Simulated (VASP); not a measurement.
# EuBr in VASP: single point with PBE

Aim: the single point of EuBr with PBE.

All numbers are computed with VASP 6.6.1; they aren't measurements. Logs are shortened: lines on timing, memory, paths and dates and some standing lists are left out, and cuts for length are marked.

### 1 The cell of the first run

The cell holds a cluster in a box, 2 atoms: a = 11.000 Å, b = 11.000 Å, c = 11.000 Å, α = 90.00°, β = 90.00°, γ = 90.00°.

### 2 Single point, PBE, collinear spin, ferromagnetic start

Contents of INCAR:

```
PREC = Accurate ; ENCUT = 520
EDIFF = 1E-6 ; ISMEAR = -1
SIGMA = 0.1 ; LREAL = False
LASPH = True ; NELM = 200
ALGO = Normal ; ISIF = 2
LWAVE = False ; LCHARG = False
ISPIN = 2 ; MAGMOM = 7 0
LORBIT = 11 ; LMAXMIX = 6
GGA = PE ; NBANDS = 23
GGA_COMPAT = False
```

Contents of KPOINTS:

```
Automatic mesh
0
Gamma
  1 1 1
```

Contents of POSCAR:

```
EuBr
1.0
   11.0000000000      0.0000000000      0.0000000000
    0.0000000000     11.0000000000      0.0000000000
    0.0000000000      0.0000000000     11.0000000000
Eu Br
1 1
Direct
    0.5000000000      0.5000000000      0.3727272727
    0.5000000000      0.5000000000      0.6272727273
```

Potentials or basis: VASP PAW PBE potentials, release 64 (Eu, Br).

Run with:

```console
$ cat potpaw_PBE.64/Eu/POTCAR potpaw_PBE.64/Br/POTCAR > POTCAR
$ mpirun -np 1 vasp_gam > vasp.out
```

OUTCAR:

```text
PREC = Accurate
   ENCUT = 520
   EDIFF = 1E-6
   ISMEAR = -1
   LREAL = False
   LASPH = True
   NELM = 200
   ISIF = 2
   ISPIN = 2
   LORBIT = 11
   GGA = PE

 ion  position               nearest neighbor table
   1  0.500  0.500  0.373-   2 2.80
   2  0.500  0.500  0.627-   1 2.80

  LATTYP: Found a simple cubic cell.
 ALAT       =    11.0000000000

  Lattice vectors:

 A1 = (  11.0000000000,   0.0000000000,   0.0000000000)
 A2 = (   0.0000000000,  11.0000000000,   0.0000000000)
 A3 = (   0.0000000000,   0.0000000000,  11.0000000000)

Analysis of symmetry for initial positions (statically):
=====================================================================
 Subroutine PRICEL returns:
 Original cell was already a primitive cell.

 Routine SETGRP: Setting up the symmetry group for a
 simple cubic supercell.

 Subroutine GETGRP returns: Found  8 space group operations
 (whereof  8 operations were pure point group operations)
 out of a pool of 48 trial point group operations.

The static configuration has the point symmetry C_4v.

Analysis of symmetry for dynamics (positions and initial velocities):
=====================================================================
 Subroutine PRICEL returns:
 Original cell was already a primitive cell.

 Routine SETGRP: Setting up the symmetry group for a
 simple cubic supercell.

 Subroutine GETGRP returns: Found  8 space group operations
 (whereof  8 operations were pure point group operations)
 out of a pool of 48 trial point group operations.

The dynamic configuration has the point symmetry C_4v.

Analysis of structural, dynamic, and magnetic symmetry:
=====================================================================
 Subroutine PRICEL returns:
 Original cell was already a primitive cell.

 Routine SETGRP: Setting up the symmetry group for a
 simple cubic supercell.

 Subroutine GETGRP returns: Found  8 space group operations
 (whereof  8 operations were pure point group operations)
 out of a pool of 48 trial point group operations.

The overall configuration has the point symmetry C_4v.

 Subroutine INISYM returns: Found  8 space group operations
 (whereof  8 operations are pure point group operations),
 and found     1 'primitive' translations

----------------------------------------------------------------------------------------

                                     Primitive cell

  volume of cell :    1331.0000

  direct lattice vectors                    reciprocal lattice vectors
    11.000000000  0.000000000  0.000000000     0.090909091  0.000000000  0.000000000
     0.000000000 11.000000000  0.000000000     0.000000000  0.090909091  0.000000000
     0.000000000  0.000000000 11.000000000     0.000000000  0.000000000  0.090909091

  length of vectors
    11.000000000 11.000000000 11.000000000     0.090909091  0.090909091  0.090909091

  position of ions in fractional coordinates (direct lattice)
     0.500000000  0.500000000  0.372727273
     0.500000000  0.500000000  0.627272727

  ion indices of the primitive-cell ions
   primitive index   ion index
                 1           1
                 2           2

----------------------------------------------------------------------------------------

 KPOINTS: Automatic mesh

Automatic generation of k-mesh.
 Grid dimensions read from file:
 generate k-points for:    1    1    1

 Generating k-lattice:

  Cartesian coordinates                     Fractional coordinates (reciprocal lattice)
     0.090909091  0.000000000  0.000000000     1.000000000  0.000000000  0.000000000
     0.000000000  0.090909091  0.000000000     0.000000000  1.000000000  0.000000000
     0.000000000  0.000000000  0.090909091     0.000000000  0.000000000  1.000000000

  Length of vectors
     0.090909091  0.090909091  0.090909091

  Shift w.r.t. Gamma in fractional coordinates (k-lattice)
     0.000000000  0.000000000  0.000000000

 Subroutine IBZKPT returns following result:
 ===========================================

 Found      1 irreducible k-points:

 Following reciprocal coordinates:
            Coordinates               Weight
  0.000000  0.000000  0.000000      1.000000
   k-points           NKPTS =      1   k-points in BZ     NKDIM =      1   number of bands    NBANDS=     23
   number of dos      NEDOS =    301   number of ions     NIONS =      2
   total plane-waves  NPLWV = 592704
   dimension x,y,z NGX =    84 NGY =   84 NGZ =   84
   dimension x,y,z NGXF=   168 NGYF=  168 NGZF=  168
   ions per type =               1   1
   NGX,Y,Z   is equivalent  to a cutoff of  12.70, 12.70, 12.70 a.u.
   NGXF,Y,Z  is equivalent  to a cutoff of  25.39, 25.39, 25.39 a.u.
 SYSTEM =  unknown system
   PREC   = accura    normal or accurate (medium, high low for compatibility)
   ISTART =      0    job   : 0-new  1-cont  2-samecut
   ICHARG =      2    charge: 1-file 2-atom 10-const
   ISPIN  =      2    spin polarized calculation?
   LNONCOLLINEAR =      F non collinear calculations
   LSORBIT =      F    spin-orbit coupling
   LASPH  =      T    aspherical Exc in radial PAW
   ENCUT  =  520.0 eV  38.22 Ry    6.18 a.u.  20.45 20.45 20.45*2*pi/ulx,y,z
   NELM   =    200;   NELMIN=  2; NELMDL= -5     # of ELM steps
   EDIFF  = 0.1E-05   stopping-criterion for ELM
   LREAL  =      F    real-space projection
   EDIFFG = 0.1E-04   stopping-criterion for IOM
   NSW    =      0    number of steps for IOM
   IBRION =     -1    ionic relax: 0-MD 1-quasi-New 2-CG
   NFREE  =      0    steps in history (QN), initial steepest desc. (CG)
   ISIF   =      2    stress and relaxation
   ISYM   =      2    0-nonsym 1-usesym 2-fastsym
   POTIM  = 0.5000    time-step for ionic-motion
   TEBEG  =    0.0;   TEEND  =   0.0 temperature during run
   PSTRESS=    0.0 pullay stress
   NELECT =      24.0000    total number of electrons
   NUPDOWN=      -1.0000    fix difference up-down
   EMIN   =  10.00;   EMAX   =-10.00  energy-range for DOS
   EFERMI =   0.00;   METHOD = LEGACY
   ISMEAR =    -1;   SIGMA  =   0.10  broadening in eV -4-tet -1-fermi 0-gaus
   EFERMI_NEDOS =   21; number of points for ismear=-14 and -15
   IALGO  =     38    algorithm
   IMIX   =      4    mixing-type and parameters
     AMIX     =   0.40;   BMIX     =  1.00
     AMIX_MAG =   1.60;   BMIX_MAG =  1.00
  volume/ion in A,a.u.               =     665.50      4491.02
  Fermi-wavevector in a.u.,A,eV,Ry     =   0.429292  0.811244  2.507437  0.184291
  Thomas-Fermi vector in A             =   1.397109
   LORBIT       =     11    0 simple, 1 ext, 2 COOP (PROOUT), +10 PAW based schemes
   GGA     = PE    functional components
   LHFCALC =     F    Hartree Fock is set to
   AEXX    =    0.0000 exact exchange contribution
   IVDW    =     0    specifies the selected vdW correction
   LEPSILON=     F    determine dielectric tensor
   LRPA    =     F    only Hartree local field effects (RPA)
 spin polarized calculation
  energy-cutoff  :      520.00
  volume of cell :     1331.00
 maximum number of plane-waves:     17913
 NGX is ok and might be reduce to    84

 number of electron      23.9999998 magnetization       7.9897426

 Free energy of the ion-electron system (eV)
  ---------------------------------------------------
  ext. energy  EPLUGINS =         0.00000000
  ---------------------------------------------------
  free energy    TOTEN  =       -13.81706437 eV

  energy without entropy =      -13.80973162  energy(sigma->0) =      -13.81339799

 E-fermi :  -2.7951     XC(G=0):  -1.2323

 val. band max:       -3.3693399242   @ k =   0.0000   0.0000   0.0000
 cond. band min:      -2.2683494263   @ k =   0.0000   0.0000   0.0000
 fundamental gap:      1.1009904979
 Fermi energy:        -2.7950967158

 spin component 1

 k-point     1 :       0.0000    0.0000    0.0000
  band No.  band energies     occupation
      1     -45.3246      1.00000
      2     -24.2709      1.00000
      3     -24.2709      1.00000
      4     -24.1632      1.00000
      5     -17.6202      1.00000
      6      -6.4011      1.00000
      7      -5.7844      1.00000
      8      -5.7844      1.00000
      9      -3.6817      0.99986
     10      -3.6817      0.99986
     11      -3.6218      0.99974
     12      -3.6218      0.99974
     13      -3.5748      0.99959
     14      -3.5748      0.99959
     15      -3.5730      0.99958
     16      -3.3693      0.99680
     17      -1.8022      0.00005
     18      -1.7870      0.00004
     19      -1.5854      0.00001
     20      -1.5854      0.00001
     21      -1.4006      0.00000
     22      -0.5620      0.00000
     23      -0.5620      0.00000
 Fermi energy:        -2.7950967158

 spin component 2

 k-point     1 :       0.0000    0.0000    0.0000
  band No.  band energies     occupation
      1     -42.0972      1.00000
      2     -21.8581      1.00000
      3     -21.8581      1.00000
      4     -21.8168      1.00000
      5     -17.5822      1.00000
      6      -6.2459      1.00000
      7      -5.7641      1.00000
      8      -5.7641      1.00000
      9      -2.2683      0.00513
     10      -0.5369      0.00000
     11      -0.5084      0.00000
     12      -0.4487      0.00000
     13      -0.4093      0.00000
     14      -0.4093      0.00000
     15       0.2841      0.00000
     16       0.2894      0.00000
     17       0.2894      0.00000
     18       0.9183      0.00000
     19       1.1400      0.00000
     20       1.1400      0.00000
     21       1.1796      0.00000
     22       1.1848      0.00000
     23       1.2709      0.00000

------------------------ aborting loop because EDIFF is reached ----------------------------------------

  FORCE on cell =-STRESS in cart. coord.  units (eV):
  Direction    XX          YY          ZZ          XY          YZ          ZX
  --------------------------------------------------------------------------------------
  -------------------------------------------------------------------------------------
  Total       -0.0628326     -0.0628326     -1.7211741      0.0000000      0.0000000      0.0000000
  in kB       -0.0756341     -0.0756341     -2.0718453      0.0000000      0.0000000      0.0000000
  external PRESSURE =      -0.7410378 kB  Pullay stress =       0.0000000 kB

 VOLUME and BASIS-vectors are now :
 -----------------------------------------------------------------------------
  energy-cutoff  :      520.00
  volume of cell :     1331.00
      direct lattice vectors                 reciprocal lattice vectors
    11.000000000  0.000000000  0.000000000     0.090909091  0.000000000  0.000000000
     0.000000000 11.000000000  0.000000000     0.000000000  0.090909091  0.000000000
     0.000000000  0.000000000 11.000000000     0.000000000  0.000000000  0.090909091

 POSITION                                       TOTAL-FORCE (eV/Angst)
 -----------------------------------------------------------------------------------
      5.50000      5.50000      4.10000         0.000000     -0.000000      0.537165
      5.50000      5.50000      6.90000         0.000000      0.000000     -0.537165
 -----------------------------------------------------------------------------------
    total drift:                                0.000000     -0.000000      0.000283

  FREE ENERGIE OF THE ION-ELECTRON SYSTEM (eV)
  ---------------------------------------------------
  free  energy   TOTEN  =       -13.8170643670 eV

  energy  without entropy=      -13.8097316155  energy(sigma->0) =      -13.81339799

 total charge

# of ion       s       p       d       f       tot
--------------------------------------------------
    1        2.091   5.734   0.157   6.823  14.806
    2        1.608   3.253   0.005   0.000   4.866
--------------------------------------------------
tot          3.699   8.987   0.162   6.823  19.672

 magnetization (x)

# of ion       s       p       d       f       tot
--------------------------------------------------
    1        0.062  -0.125   0.067   6.811   6.815
    2        0.001  -0.019   0.001   0.000  -0.017
--------------------------------------------------
tot          0.063  -0.144   0.068   6.811   6.798
```

Wall time 9.9 min (1 thread of Intel Xeon (Emerald Rapids), shared host); peak memory 1.5 GiB.

What came out:

```yaml
Free_energy: -13.8171 eV
Largest_force: 0.537 eV/Å
Gap_between_the_frontier_levels: 1.10 eV
Net_moment: 7.99 μB per cell
Site_moments: Eu +6.82; Br -0.02 μB
Valence_electrons_inside_the_program's_atomic_spheres: Eu 14.81; Br 4.87
```

Forces in eV/Å, atoms in the order of the input:
```
Eu   0.000  0.000  0.537
Br   0.000  0.000 -0.537
```

Levels at points of the mesh, in eV from the valence-band top:
Spin up:
| k point | band 13 | band 14 | band 15 | band 16 | band 17 | band 18 | band 19 | band 20 |
| --- | --- | --- | --- | --- | --- | --- | --- | --- |
| (0.00, 0.00, 0.00) | -0.21 | -0.21 | -0.20 | 0.00 | 1.57 | 1.58 | 1.78 | 1.78 |
Spin down:
| k point | band 5 | band 6 | band 7 | band 8 | band 9 | band 10 | band 11 | band 12 |
| --- | --- | --- | --- | --- | --- | --- | --- | --- |
| (0.00, 0.00, 0.00) | -14.21 | -2.88 | -2.39 | -2.39 | 1.10 | 2.83 | 2.86 | 2.92 |

Caveat: spin-orbit coupling is left out, which moves the levels of the heavy elements; semilocal functionals describe open f shells poorly, which spoils levels, moments and volumes.
